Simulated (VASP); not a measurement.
Set up this calculation in VASP 6.6.1, as the native input.

| Quantity | Value |
| --- | --- |
| Task | single point |
| Functional | PBE |
| Potentials or basis | VASP PAW PBE potentials, release 64 (Hf_pv, Ta_pv, O) |
| Cutoff | 520 eV |
| k mesh | 4 × 4 × 4 |
| Occupations | gaussian, width 0.1 eV |
| Spin | collinear spin |
| Starting moments | [0.0, 0.0, 0.0, 1.0, 1.0, 0.0] μB |
| Dipole correction | no |
| Further INCAR settings | ALGO = Normal; EDIFF = 1e-06; NBANDS = 42 |

The structure of Hf3Ta2O lies in POSCAR:

```
Hf3Ta2O
1.0
    0.0000000000      3.9906770500      4.8551199800
    3.1711874100      0.0000000000      4.8551199800
    3.1711874100      3.9906770500      0.0000000000
Hf Ta O
3 2 1
Direct
    0.5000000000      0.0000000000      0.5000000000
    0.0000000000      0.5000000000      0.0000000000
    0.5000000000      0.5000000000      0.5000000000
    0.5000000000      0.5000000000      0.0000000000
    0.0000000000      0.0000000000      0.5000000000
    0.0000000000      0.0000000000      0.0000000000
```

The cell was generated, and may not be a known phase.

These files were run (other wordings do the same):

INCAR

```
ALGO = Normal ; EDIFF = 1E-6
ENCUT = 520 ; GGA = PE
ISIF = 2 ; ISMEAR = 0
ISPIN = 2 ; LASPH = T
LCHARG = F ; LMAXMIX = 4
LORBIT = 11 ; LREAL = F
LWAVE = F ; MAGMOM = 0 0 0 1 1 0
NBANDS = 42 ; NELM = 150
PREC = Accurate ; SIGMA = 0.1
```

KPOINTS

```
k-points
0
Gamma
  4 4 4
```

Potentials or basis: VASP PAW PBE potentials, release 64 (Hf_pv, Ta_pv, O).

Run with:

```bash
$ cat potpaw_PBE.64/Hf_pv/POTCAR potpaw_PBE.64/Ta_pv/POTCAR potpaw_PBE.64/O/POTCAR > POTCAR
$ mpirun -np 1 vasp_std > vasp.out
```

Results of the run:

```yaml
Pressure: -0.6 GPa
Band_gap_on_the_k_mesh: zero (filled and empty bands overlap)
Net_moment: 0.00 μB per cell
Valence_electrons_inside_the_program's_atomic_spheres: Hf 8.16, 9.19 (each value once); Ta 8.88; O 4.82
```

Caveat: the stress differs along the axes, from -3 to 3 GPa; spin-orbit coupling is left out, which moves the levels of the heavy elements.

Run time: 3.5 min on 1 thread of Intel(R) Xeon(R) Platinum 8488C (Sapphire Rapids), with other jobs on the host, peak memory 0.44 GiB.
